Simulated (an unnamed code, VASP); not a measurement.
One calculation of Sr3BiB, two programs

```
CELL_PARAMETERS angstrom
0.00221 5.52585 -0.00144
0.00277 -0.00143 5.53173
11.04478 0.00456 0.00564
ATOMIC_POSITIONS crystal
Sr 0.00055 0.99997 0.25001
Sr 0.00048 0.00024 0.75000
Sr 0.49997 0.99947 0.00008
Sr 0.49994 0.00034 0.49989
Sr 0.99957 0.49970 0.99998
Sr 0.00009 0.50035 0.50018
B 0.99996 0.99970 0.00001
B 0.99985 0.00032 0.49997
Bi 0.49984 0.50056 0.24986
Bi 0.49975 0.49935 0.75003
```

Change from the starting cell: cell x2, atoms moved at random (sigma 0.15 Å) and cell strained at random (1.5 %), then relaxed without symmetry.

Alike in both runs: functional PBE; k mesh 4 × 4 × 2; occupations gaussian, width 0.2 eV; no spin polarisation.

The unnamed code relaxed the structure, and its values are those at the end. VASP's run is a single point on that final structure, the one shown.

```csv
,VASP,unnamed code
version,VASP 6.6.1,unnamed code
potentials or method,"VASP PAW PBE potentials, release 64 (Sr_sv, B, Bi_d)","scalar-relativistic, plane waves, PAW"
plane-wave cutoff (eV),520,420
valence electrons in the cell,96,96
```

```tsv
	VASP	unnamed code	unnamed code less VASP
gap on the k mesh at the Fermi level (eV)	none	none	-
pressure (GPa)	0.1	0.0	-0.07
```

A gap of «none» marks a metal or a gap that the smearing closes.

Neither program's run includes spin-orbit coupling.

Cost of the runs:

- unnamed code: 156 s of wall time on 1 thread of an Intel Xeon Platinum 8488C (Sapphire Rapids), started by `dft run input.yaml --threads 1 --pin off --max-ram 2048MiB --backend cpu --events-out ev --progress --plain --runs-dir out`.

Each run was timed once on a shared host, so it is rough. The unnamed code's time covers its whole relaxation, of 6 steps. The unnamed code was a development build. These times show the scale of the cost.
